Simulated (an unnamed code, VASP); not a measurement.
**NaTaO: VASP beside the unnamed code**

```xyz
3
Lattice="3.2570 0.0000 0.0000 0.0000 3.2570 0.0000 0.0000 0.0000 4.0781" Properties=species:S:1:pos:R:3 pbc="T T T"
Na    1.6285    1.6285    0.0000
Ta    0.0000    0.0000    2.0390
O     0.0000    0.0000    0.0000
```

Alike in both runs: functional PBE; k mesh 6 × 6 × 5; occupations gaussian, width 0.2 eV; no spin polarisation.

The unnamed code relaxed the structure, and its values are those at the end. VASP's run is a single point on that final structure, the one shown.

```csv
,VASP,unnamed code
version,VASP 6.6.1,unnamed code
potentials or method,"VASP PAW PBE potentials, release 64 (Na_pv, Ta_pv, O)","scalar-relativistic, plane waves, PAW"
plane-wave cutoff (eV),600,420
valence electrons in the cell,24,28
```

|  | VASP | unnamed code | unnamed code less VASP |
| --- | --- | --- | --- |
| gap on the k mesh at the Fermi level (eV) | none | none | - |
| pressure (GPa) | 0.2 | 0.1 | -0.11 |

A gap of «none» marks a metal or a gap that the smearing closes. VASP's potentials hold 24 valence electrons a cell and the unnamed code's 28, so a difference there can come from the potentials and not from the codes.

Spin-orbit coupling is off throughout.

How long it took:

- unnamed code: 12 s of wall time on 1 thread of an Arm Neoverse V1, started by `dft run input.yaml --threads 1 --pin off --max-ram 2560MiB --backend cpu --events-out ev --progress --plain --runs-dir out`.

Each time is that of a single run on a shared host, so it is rough. The unnamed code's time covers its whole relaxation, of 7 steps. The unnamed code was a development build. These times show the scale of the cost.
